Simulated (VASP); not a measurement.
A run of VASP 6.6.1 is set up as follows.

INCAR

```
SYSTEM = As
  ALGO = Normal
  EDIFF = 1E-7
  ENCUT = 520
  GGA = PE
  ISIF = 2
  ISMEAR = -1
  LASPH = .True.
  LCHARG = .True.
  LELF = .True.
  LREAL = .False.
  LVHAR = .True.
  LWAVE = .False.
  NBANDS = 8
  NELM = 100
  PREC = Accurate
  SIGMA = 0.05
```

KPOINTS

```
k-points
0
Gamma
  16 16 16
  0 0 0
```

File POSCAR:

```
As
1.0
   -1.6612237308      1.6612237308      1.6612237308
    1.6612237308     -1.6612237308      1.6612237308
    1.6612237308      1.6612237308     -1.6612237308
As
1
Direct
    0.0000000000      0.0000000000      0.0000000000
```

Potentials or basis: VASP PAW PBE potentials, release 64 (As).

Command:

```bash
$ cat potpaw_PBE.64/As/POTCAR > POTCAR
$ mpirun -np 1 vasp_std > vasp.out
```

What does it give for the pressure?

3.5 GPa.

The PBE single point behind this took 15 s of wall time on one MPI rank of Intel Xeon 8259CL. The host was shared with other jobs.
